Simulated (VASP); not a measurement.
Set up this calculation in VASP 6.6.1, as the native input.

```yaml
Task: relaxation of cell and atoms
Functional: PBE
Potentials_or_basis: VASP PAW PBE potentials, release 64 (Sc_sv, H)
Cutoff: 600 eV
k_mesh: 14 × 14 × 14
Occupations: gaussian, width 0.1 eV
Spin: no spin polarisation
Dipole_correction: no
Further_INCAR_settings: ALGO = Normal; EDIFF = 1e-06; IBRION = 2; EDIFFG = -0.025; NSW = 90; ISIF = 3
```

The structure of ScH lies in POSCAR:

```
ScH
1.0
    3.2117906055      0.0557936634      0.0128928852
    1.5562781936      2.8101238700      0.0181084738
    1.5806553144      0.9451688030      2.6334903675
Sc H
1 1
Direct
    0.0000000000      0.0000000000      0.0000000000
    0.5000000000      0.5000000000      0.5000000000
```

These files were run (other wordings do the same):

INCAR

```
SYSTEM = ScH
  ALGO = Normal
  EDIFF = 1E-6
  EDIFFG = -0.025
  ENCUT = 600
  GGA = PE
  IBRION = 2
  ISIF = 3
  ISMEAR = 0
  LASPH = .True.
  LCHARG = .False.
  LREAL = .False.
  LWAVE = .False.
  NELM = 100
  NSW = 90
  PREC = Accurate
  SIGMA = 0.1
```

KPOINTS

```
k-points
0
Gamma
  14 14 14
  0 0 0
```

Potentials or basis: VASP PAW PBE potentials, release 64 (Sc_sv, H).

The run is started by

```bash
$ cat potpaw_PBE.64/Sc_sv/POTCAR potpaw_PBE.64/H/POTCAR > POTCAR
$ mpirun -np 1 vasp_std > vasp.out
```

It gave:

| Quantity | Value |
| --- | --- |
| Pressure after relaxing | 0.2 GPa |
| Band gap on the k mesh | zero (bands 6 and 7 overlap by 1.72 eV) |

Wall time 3 min on 1 thread of AMD EPYC 7R43 64-Core Processor (Zen 3), on a shared host, peak memory 0.24 GiB.
